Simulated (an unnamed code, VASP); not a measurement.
# One calculation of GeSe, two programs

File INCAR:

```
SYSTEM = GeSe
  PREC = Accurate
  ENCUT = 410
  EDIFF = 1E-8
  ISMEAR = -1
  SIGMA = 0.02
  LREAL = .FALSE.
  LASPH = .TRUE.
  NELM = 120
  ALGO = Normal
  ISIF = 2
  LWAVE = .FALSE.
  LCHARG = .FALSE.
  GGA = PE
  LEFG = .TRUE.
  NBANDS = 50
  GGA_COMPAT = .FALSE.
```

KPOINTS

```
regular mesh
0
G
  4 11 10
  0 0 0
```

POSCAR

```
GeSe
1.0
   10.8200000000      0.0000000000      0.0000000000
    0.0000000000      3.8500000000      0.0000000000
    0.0000000000      0.0000000000      4.4000000000
Ge Se
4 4
Direct
    0.1210000000      0.2500000000      0.1110000000
    0.8790000000      0.7500000000      0.8890000000
    0.3790000000      0.7500000000      0.6110000000
    0.6210000000      0.2500000000      0.3890000000
    0.8540000000      0.2500000000      0.5000000000
    0.1460000000      0.7500000000      0.5000000000
    0.6460000000      0.7500000000      0.0000000000
    0.3540000000      0.2500000000      0.0000000000
```

Input for the unnamed code:

```yaml
crystal:
  lattice:
    - [10.82, 0.0, 0.0]
    - [0.0, 3.85, 0.0]
    - [0.0, 0.0, 4.4]
  atoms:
    - { symbol: Ge, position: [0.121, 0.25, 0.111] }
    - { symbol: Ge, position: [0.879, 0.75, 0.889] }
    - { symbol: Ge, position: [0.379, 0.75, 0.611] }
    - { symbol: Ge, position: [0.621, 0.25, 0.389] }
    - { symbol: Se, position: [0.854, 0.25, 0.5] }
    - { symbol: Se, position: [0.146, 0.75, 0.5] }
    - { symbol: Se, position: [0.646, 0.75, 0.0] }
    - { symbol: Se, position: [0.354, 0.25, 0.0] }
kpoints:
  mp_grid: { grid: [4, 11, 10] }
scf:
  occupations: { method: fermi_dirac, width: 0.02 }
hamiltonian:
  xc: pbe
  pseudopotentials: { kind: paw }
output:
  forces: true
  stress: true
  populations: true
  efg: { quadrupole_moments_barn: { Ge: -0.196 }, contact_densities: true }
```

Alike in both runs: task electric field gradients; functional PBE; k mesh 4 × 11 × 10; occupations fermi-dirac, width 0.02 eV; no spin polarisation.

```csv
,VASP,unnamed code
version,VASP 6.6.1,unnamed code
potentials or method,"VASP PAW PBE potentials, release 64 (Ge_d, Se)","plane-wave PAW, scalar-relativistic"
plane-wave cutoff (eV),410,420
valence electrons in the cell,80,120
```

```tsv
	VASP	unnamed code	unnamed code less VASP
rms of the force components (eV/Å)	0.052	0.043	-0.0093
size of Vzz on the site where it differs most (V/Å²)	58.9	62.8	+3.95
```

Atom by atom the forces differ by 0.010 eV/Å (rms over components). The functional is the same, so the differences come from potentials, cutoffs and numerics. VASP's potentials hold 80 valence electrons a cell and the unnamed code's 120, so a difference there can come from the potentials and not from the codes.

Cost of the runs:

- unnamed code: 53 s of wall time on 1 thread of an Intel Xeon 6975P-C (Granite Rapids), started by `dft run input.yaml --threads 1 --pin off --max-ram 3072MiB --backend cpu --events-out ev --progress --plain --runs-dir out`.

Each time is that of a single run on a host shared with other jobs, which can slow it. A run may also have computed things that aren't shown. The unnamed code was a development build. These times show the scale of the cost.
